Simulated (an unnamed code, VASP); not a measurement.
## Sn: VASP beside the unnamed code

```
Sn
1.0
    -2.98345    2.93573    1.59065
     2.93573   -2.98345    1.59065
     2.89597    2.89597   -1.67813
Sn
2
Direct
  0.00000 0.00000 0.00000
  0.75000 0.25000 0.50000
```

Change from the starting cell: equal xy, yz and zx shear strains of -3 %, PAW files.

Alike in both runs: task electric field gradients; functional LDA; k mesh 15 × 15 × 15; occupations fermi-dirac, width 0.05 eV; no spin polarisation.

```csv
,VASP,unnamed code
version,VASP 6.6.1,unnamed code
potentials or method,"VASP PAW LDA potentials, release 64 (Sn_d)","PAW with the unnamed code's default frozen-core files, scalar-relativistic"
plane-wave cutoff (eV),520,420
valence electrons in the cell,28,28
```

|  | VASP | unnamed code | unnamed code less VASP |
| --- | --- | --- | --- |
| pressure (GPa) | -1.7 | -1.7 | 0.00 |
| traceless stress, the component that is largest in VASP (GPa) | 0.86 | 0.85 | -0.010 |
| rms of the force components (eV/Å) | 0.050 | 0.050 | -0.0001 |
| size of Vzz on the site where it differs most (V/Å²) | 45.4 | 45.5 | +0.03 |

LDA's correlation is that of Perdew and Zunger in VASP and of Perdew and Wang (1992) in the unnamed code. Atom by atom the forces differ by 0.000 eV/Å (rms over components).

Run times:

- unnamed code: 50 s of wall time on 1 thread of an Arm Neoverse V1, started by `dft run input.yaml --threads 1 --pin off --max-ram 3072MiB --backend cpu --events-out ev --progress --plain --runs-dir out`.

Each time is that of a single run on a host shared with other jobs, which can slow it. A time includes anything else that the run computed. The unnamed code was a development build. These times show the scale of the cost.
